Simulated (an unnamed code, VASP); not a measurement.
## ZnSe: VASP beside the unnamed code

File INCAR:

```
ALGO = Normal
EDIFF = 1E-6
ENCUT = 520
GGA = CA
ISIF = 2
ISMEAR = 0
LASPH = True
LCHARG = True
LELF = True
LREAL = False
LVHAR = True
LWAVE = False
NBANDS = 26
NELM = 80
PREC = Accurate
SIGMA = 0.05
```

Contents of KPOINTS:

```
k-points
0
Gamma
  8 8 6
```

Contents of POSCAR:

```
ZnSe
1.0
    3.8630000000      0.0000000000      0.0000000000
    0.0000000000      3.8630000000      0.0000000000
    0.0000000000      0.0000000000      5.2561416084
Zn Se
2 2
Direct
    0.0000000000      0.0000000000      0.0000000000
    0.5000000000      0.5000000000      0.0000000000
    0.0000000000      0.5000000000      0.2797006019
    0.5000000000      0.0000000000      0.7202993981
```

Input for the unnamed code:

```yaml
crystal:
  lattice:
    - [3.863, 0.0, 0.0]
    - [0.0, 3.863, 0.0]
    - [0.0, 0.0, 5.2561416084]
  atoms:
    - { symbol: Zn, position: [0.0, 0.0, 0.0] }
    - { symbol: Zn, position: [0.5, 0.5, 0.0] }
    - { symbol: Se, position: [0.0, 0.5, 0.2797006019] }
    - { symbol: Se, position: [0.5, 0.0, 0.7202993981] }
basis:
  ecutwfc: 520.0
kpoints:
  mp_grid: { grid: [8, 8, 6] }
hamiltonian:
  xc: lda
  pseudopotentials: { kind: paw, paw: { folder: soft_1 } }
scf:
  occupations: { method: gaussian, width: 0.05 }
output:
  forces: true
  stress: true
  eigenvalues: true
```

Alike in both runs: task single point; functional LDA; k mesh 8 × 8 × 6; occupations gaussian, width 0.05 eV; no spin polarisation.

|  | VASP | unnamed code |
| --- | --- | --- |
| version | VASP 6.6.1 | unnamed code |
| potentials or method | VASP PAW LDA potentials, release 64 (Zn, Se), cutoff 520 eV | scalar-relativistic, plane waves, PAW |
| valence electrons in the cell | 36 | 56 |

|  | VASP | unnamed code | unnamed code less VASP |
| --- | --- | --- | --- |
| gap on the k mesh at the Fermi level (eV) | 1.69 | 1.66 | -0.033 |
| least direct gap on the mesh (eV) | 1.69 | 1.66 | -0.033 |
| pressure (GPa) | 5.8 | 5.3 | -0.50 |
| traceless stress, the component that is largest in VASP (GPa) | -1.00 | -0.99 | +0.015 |
| rms of the force components (eV/Å) | 0.268 | 0.235 | -0.0331 |

LDA's correlation is that of Perdew and Zunger in VASP and of Perdew and Wang (1992) in the unnamed code. Atom by atom the forces differ by 0.033 eV/Å (rms over components). VASP's potentials hold 36 valence electrons a cell and the unnamed code's 56, so a difference there can come from the potentials and not from the codes.

Cost of the runs:

- unnamed code: 28 s of wall time on 1 thread of an Arm Neoverse N1, started by `dft run input.yaml --threads 1 --pin off --max-ram 2048MiB --backend cpu --events-out ev --progress --plain --runs-dir out`.

Each time is that of a single run on a host shared with other jobs, which can slow it. A run may also have computed things that aren't shown. The unnamed code was a development build.
